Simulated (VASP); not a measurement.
# Pb (P6_3/mmc) in VASP: relaxation of cell and atoms with PBE

Aim: the relaxation of cell and atoms of Pb with PBE.

Everything below comes from runs of VASP 6.6.1. Logs are shortened: lines on timing, memory, paths and dates and some standing lists are left out, and cuts for length are marked.

## Step 1: The cell of the first run

The structure is hexagonal, space group P6_3/mmc (No. 194). Conventional cell: a = 4.940 Å, b = 4.940 Å, c = 8.315 Å, α = 90.00°, β = 90.00°, γ = 120.00°. Within 4.0 Å of Pb (site symmetry 3m) lie 4 Pb at 3.05 to 3.09 Å.

This isn't the form of Pb at room conditions, which is fcc.

## Step 2: Relaxation of cell and atoms, PBE

Contents of INCAR:

```
SYSTEM = Pb
ALGO = Fast
EDIFF = 1E-7
EDIFFG = -0.01
ENCUT = 600
GGA = PE
IBRION = 2
ISIF = 3
ISMEAR = 0
LASPH = .True.
LCHARG = .False.
LREAL = .False.
LWAVE = .False.
NELM = 100
NSW = 80
PREC = Accurate
SIGMA = 0.1
```

Contents of KPOINTS:

```
k-points
0
Gamma
  12 12 6
  0 0 0
```

Contents of POSCAR:

```
Pb
1.0
    4.9396369572      0.0000000000      0.0000000000
   -2.4698184786      4.2778510904      0.0000000000
    0.0000000000      0.0000000000      8.3148448203
Pb
4
Direct
    0.6666666667      0.3333333333      0.0644491924
    0.3333333333      0.6666666667      0.5644491924
    0.6666666667      0.3333333333      0.4355508076
    0.3333333333      0.6666666667      0.9355508076
```

Potentials or basis: VASP PAW PBE potentials, release 64 (Pb_d).

Command:

```console
$ cat potpaw_PBE.64/Pb_d/POTCAR > POTCAR
$ mpirun -np 1 vasp_std > vasp.out
```

OUTCAR:

```text
SYSTEM = Pb
   EDIFF = 1E-7
   EDIFFG = -0.01
   ENCUT = 600
   GGA = PE
   IBRION = 2
   ISIF = 3
   ISMEAR = 0
   LASPH = .True.
   LREAL = .False.
   NELM = 100
   NSW = 80
   PREC = Accurate

 ion  position               nearest neighbor table
   1  0.667  0.333  0.064-   4 3.05   4 3.05   4 3.05   3 3.09
   2  0.333  0.667  0.564-   3 3.05   3 3.05   3 3.05   4 3.09
   3  0.667  0.333  0.436-   2 3.05   2 3.05   2 3.05   1 3.09
   4  0.333  0.667  0.936-   1 3.05   1 3.05   1 3.05   2 3.09

  LATTYP: Found a hexagonal cell.
 ALAT       =     4.9396369572
 C/A-ratio  =     1.6832906735

  Lattice vectors:

 A1 = (   4.9396369572,   0.0000000000,   0.0000000000)
 A2 = (  -2.4698184786,   4.2778510904,   0.0000000000)
 A3 = (   0.0000000000,   0.0000000000,   8.3148448203)

Analysis of symmetry for initial positions (statically):
=====================================================================
 Subroutine PRICEL returns:
 Original cell was already a primitive cell.

 Routine SETGRP: Setting up the symmetry group for a
 hexagonal supercell.

 Subroutine GETGRP returns: Found 24 space group operations
 (whereof 12 operations were pure point group operations)
 out of a pool of 24 trial point group operations.

The static configuration has the point symmetry D_3d.
 The point group associated with its full space group is D_6h.

Analysis of symmetry for dynamics (positions and initial velocities):
=====================================================================
 Subroutine PRICEL returns:
 Original cell was already a primitive cell.

 Routine SETGRP: Setting up the symmetry group for a
 hexagonal supercell.

 Subroutine GETGRP returns: Found 24 space group operations
 (whereof 12 operations were pure point group operations)
 out of a pool of 24 trial point group operations.

The dynamic configuration has the point symmetry D_3d.
 The point group associated with its full space group is D_6h.

 Subroutine INISYM returns: Found 24 space group operations
 (whereof 12 operations are pure point group operations),
 and found     1 'primitive' translations

----------------------------------------------------------------------------------------

                                     Primitive cell

  volume of cell :     175.7012

  direct lattice vectors                    reciprocal lattice vectors
     4.939636957  0.000000000  0.000000000     0.202444027  0.116881114  0.000000000
    -2.469818479  4.277851090  0.000000000     0.000000000  0.233762228  0.000000000
     0.000000000  0.000000000  8.314844820     0.000000000  0.000000000  0.120266827

  length of vectors
     4.939636957  4.939636957  8.314844820     0.233762228  0.233762228  0.120266827

  position of ions in fractional coordinates (direct lattice)
     0.666666667  0.333333333  0.064449192
     0.333333333  0.666666667  0.564449192
     0.666666667  0.333333333  0.435550808
     0.333333333  0.666666667  0.935550808

  ion indices of the primitive-cell ions
   primitive index   ion index
                 1           1
                 2           2
                 3           3
                 4           4

----------------------------------------------------------------------------------------

 KPOINTS: k-points

Automatic generation of k-mesh.
 Grid dimensions read from file:
 generate k-points for:   12   12    6

 Generating k-lattice:

  Cartesian coordinates                     Fractional coordinates (reciprocal lattice)
     0.016870336  0.009740093  0.000000000     0.083333333  0.000000000  0.000000000
     0.000000000  0.019480186  0.000000000     0.000000000  0.083333333  0.000000000
     0.000000000  0.000000000  0.020044471     0.000000000  0.000000000  0.166666667

  Length of vectors
     0.019480186  0.019480186  0.020044471

  Shift w.r.t. Gamma in fractional coordinates (k-lattice)
     0.000000000  0.000000000  0.000000000

 Subroutine IBZKPT returns following result:
 ===========================================

 Found     76 irreducible k-points:

 Following reciprocal coordinates:
            Coordinates               Weight
  0.000000  0.000000  0.000000      1.000000
  0.083333  0.000000  0.000000      6.000000
  0.166667  0.000000  0.000000      6.000000
  0.250000  0.000000  0.000000      6.000000
  0.333333  0.000000  0.000000      6.000000
  0.416667  0.000000  0.000000      6.000000
[... 16 lines left out ...]
  0.250000  0.000000  0.166667     12.000000
  0.333333  0.000000  0.166667     12.000000
 [... further k-points ...]
   k-points           NKPTS =     76   k-points in BZ     NKDIM =     76   number of bands    NBANDS=     33
   number of dos      NEDOS =    301   number of ions     NIONS =      4
   total plane-waves  NPLWV = 112000
   dimension x,y,z NGX =    40 NGY =   40 NGZ =   70
   dimension x,y,z NGXF=    80 NGYF=   80 NGZF=  140
   ions per type =               4
   NGX,Y,Z   is equivalent  to a cutoff of  13.46, 13.46, 14.00 a.u.
   NGXF,Y,Z  is equivalent  to a cutoff of  26.92, 26.92, 27.99 a.u.
 SYSTEM =  Pb
   PREC   = accura    normal or accurate (medium, high low for compatibility)
   ISTART =      0    job   : 0-new  1-cont  2-samecut
   ICHARG =      2    charge: 1-file 2-atom 10-const
   ISPIN  =      1    spin polarized calculation?
   LNONCOLLINEAR =      F non collinear calculations
   LSORBIT =      F    spin-orbit coupling
   LASPH  =      T    aspherical Exc in radial PAW
   ENCUT  =  600.0 eV  44.10 Ry    6.64 a.u.   9.87  9.87 16.61*2*pi/ulx,y,z
   NELM   =    100;   NELMIN=  2; NELMDL= -5     # of ELM steps
   EDIFF  = 0.1E-06   stopping-criterion for ELM
   LREAL  =      F    real-space projection
   EDIFFG = -.1E-01   stopping-criterion for IOM
   NSW    =     80    number of steps for IOM
   IBRION =      2    ionic relax: 0-MD 1-quasi-New 2-CG
   NFREE  =      1    steps in history (QN), initial steepest desc. (CG)
   ISIF   =      3    stress and relaxation
   ISYM   =      2    0-nonsym 1-usesym 2-fastsym
   POTIM  = 0.5000    time-step for ionic-motion
   TEBEG  =    0.0;   TEEND  =   0.0 temperature during run
   PSTRESS=    0.0 pullay stress
   NELECT =      56.0000    total number of electrons
   NUPDOWN=      -1.0000    fix difference up-down
   EMIN   =  10.00;   EMAX   =-10.00  energy-range for DOS
   EFERMI =   0.00;   METHOD = LEGACY
   ISMEAR =     0;   SIGMA  =   0.10  broadening in eV -4-tet -1-fermi 0-gaus
   EFERMI_NEDOS =   21; number of points for ismear=-14 and -15
   IALGO  =     68    algorithm
   IMIX   =      4    mixing-type and parameters
     AMIX     =   0.40;   BMIX     =  1.00
     AMIX_MAG =   1.60;   BMIX_MAG =  1.00
  volume/ion in A,a.u.               =      43.93       296.42
  Fermi-wavevector in a.u.,A,eV,Ry     =   1.118268  2.113220 17.014402  1.250523
  Thomas-Fermi vector in A             =   2.254898
   LORBIT       =      0    0 simple, 1 ext, 2 COOP (PROOUT), +10 PAW based schemes
   GGA     = PE    functional components
   LHFCALC =     F    Hartree Fock is set to
   AEXX    =    0.0000 exact exchange contribution
   IVDW    =     0    specifies the selected vdW correction
   LEPSILON=     F    determine dielectric tensor
   LRPA    =     F    only Hartree local field effects (RPA)
 conjugate gradient relaxation of ions
 non-spin polarized calculation
 RMM-DIIS sequential band-by-band and
 Gauss-broadening in eV      SIGMA  =   0.10
  energy-cutoff  :      600.00
  volume of cell :      175.70
 maximum number of plane-waves:      5895
 NGX is ok and might be reduce to    40
   NGX = 19   NGY = 19   NGZ = 33

--------------------------------------- Ionic step        1  -------------------------------------------

 number of electron      56.0000006 magnetization

 Free energy of the ion-electron system (eV)
  ---------------------------------------------------
  ext. energy  EPLUGINS =         0.00000000
  ---------------------------------------------------
  free energy    TOTEN  =       -13.04432419 eV

  energy without entropy =      -13.03427063  energy(sigma->0) =      -13.03929741

------------------------ aborting loop because EDIFF is reached ----------------------------------------

  FORCE on cell =-STRESS in cart. coord.  units (eV):
  Direction    XX          YY          ZZ          XY          YZ          ZX
  --------------------------------------------------------------------------------------
  -------------------------------------------------------------------------------------
  Total        0.1433733      0.1433733     -0.4292198     -0.0000000     -0.0000000      0.0000000
  in kB        1.3073863      1.3073863     -3.9139520     -0.0000000     -0.0000000      0.0000000
  external PRESSURE =      -0.4330598 kB  Pullay stress =       0.0000000 kB
[... 95 lines left out ...]
  FREE ENERGIE OF THE ION-ELECTRON SYSTEM (eV)
  ---------------------------------------------------
  free  energy   TOTEN  =       -13.0460288447 eV

  energy  without entropy=      -13.0362278924  energy(sigma->0) =      -13.04112837

[... ionic steps 4 to 7 ...]

--------------------------------------- Ionic step        8  -------------------------------------------

 number of electron      56.0000001 magnetization

------------------------ aborting loop because EDIFF is reached ----------------------------------------

  FORCE on cell =-STRESS in cart. coord.  units (eV):
  Direction    XX          YY          ZZ          XY          YZ          ZX
  --------------------------------------------------------------------------------------
  -------------------------------------------------------------------------------------
  Total       -0.0693539     -0.0693539     -0.1780904      0.0000000     -0.0000000     -0.0000000
  in kB       -0.6296204     -0.6296204     -1.6167718      0.0000000     -0.0000000     -0.0000000
  external PRESSURE =      -0.9586709 kB  Pullay stress =       0.0000000 kB
[... 61 lines left out ...]
  energy  without entropy=      -13.0388110253  energy(sigma->0) =      -13.04316790

--------------------------------------- Ionic step       10  -------------------------------------------

 number of electron      55.9999998 magnetization

 Free energy of the ion-electron system (eV)
  ---------------------------------------------------
  ext. energy  EPLUGINS =         0.00000000
  ---------------------------------------------------
  free energy    TOTEN  =       -13.04772568 eV

  energy without entropy =      -13.03915230  energy(sigma->0) =      -13.04343899

 E-fermi :   3.6781     XC(G=0):  -8.0873

 val. band max:        3.6653458461   @ k =   0.3333   0.0000   0.3333
 cond. band min:       3.6840590317   @ k =   0.0833   0.0000   0.1667
 fundamental gap:      0.0187131856
 Fermi energy:         3.6781166371

 k-point     1 :       0.0000    0.0000    0.0000
  band No.  band energies     occupation
      1     -13.4476      2.00000
      2     -13.4476      2.00000
      3     -13.3872      2.00000
      4     -13.3872      2.00000
      5     -13.3834      2.00000
      6     -13.3634      2.00000
[... 853 lines left out ...]
     32       6.9985      0.00000
     33       7.1512      0.00000

 [... further k-points ...]

------------------------ aborting loop because EDIFF is reached ----------------------------------------

  FORCE on cell =-STRESS in cart. coord.  units (eV):
  Direction    XX          YY          ZZ          XY          YZ          ZX
  --------------------------------------------------------------------------------------
  -------------------------------------------------------------------------------------
  Total       -0.0041374     -0.0041374     -0.0273326      0.0000000      0.0000000      0.0000000
  in kB       -0.0376787     -0.0376787     -0.2489126      0.0000000      0.0000000      0.0000000
  external PRESSURE =      -0.1080900 kB  Pullay stress =       0.0000000 kB
[... 19 lines left out ...]
  FREE ENERGIE OF THE ION-ELECTRON SYSTEM (eV)
  ---------------------------------------------------
  free  energy   TOTEN  =       -13.0477256752 eV

  energy  without entropy=      -13.0391522991  energy(sigma->0) =      -13.04343899

 reached required accuracy - stopping structural energy minimisation
```

Run time: 65 min. Hardware: 1 thread of Oxide Virtual Turin-like, shared host; peak memory 0.58 GiB.

What came out:

```yaml
Free_energy: -13.0477 eV
Relaxed_volume: 43.98 Å³/atom
Relaxed_cell: a = 4.979 Å, b = 4.979 Å, c = 8.196 Å, α = 90.00°, β = 90.00°, γ = 120.00°
Space_group_after_relaxing_to_0.1_Å: P6_3/mmc (No. 194)
Energy_gained_by_relaxing: 0.9 meV/atom
Ionic_steps: 10
Pressure_after_relaxing: 0.0 GPa
Band_gap_on_the_k_mesh: zero (bands 28 and 29 overlap by 0.53 eV)
```

Step by step:
```
step  energy change (eV)  largest force (eV/Å)  pressure (GPa)  volume (Å³)
   1              0.0000                0.0346           -0.04       175.70
   2             -0.0017                0.0255            0.06       175.40
   3             -0.0017                0.0377            0.07       175.34
   4             -0.0021                0.0409            0.01       175.77
   5             -0.0023                0.0465           -0.09       176.48
   6             -0.0024                0.0399           -0.09       176.48
   7             -0.0030                0.0174           -0.10       176.48
   8             -0.0030                0.0281           -0.10       176.48
   9             -0.0032                0.0040           -0.09       176.48
  10             -0.0034                0.0019           -0.01       175.93
```

Final structure:
```
CELL_PARAMETERS angstrom
4.97866 0.00000 0.00000
-2.48933 4.31165 0.00000
0.00000 0.00000 8.19577
ATOMIC_POSITIONS crystal
Pb 0.66667 0.33333 0.06260
Pb 0.33333 0.66667 0.56260
Pb 0.66667 0.33333 0.43740
Pb 0.33333 0.66667 0.93740
```

Caveat: spin-orbit coupling is left out, which moves the levels of the heavy elements.
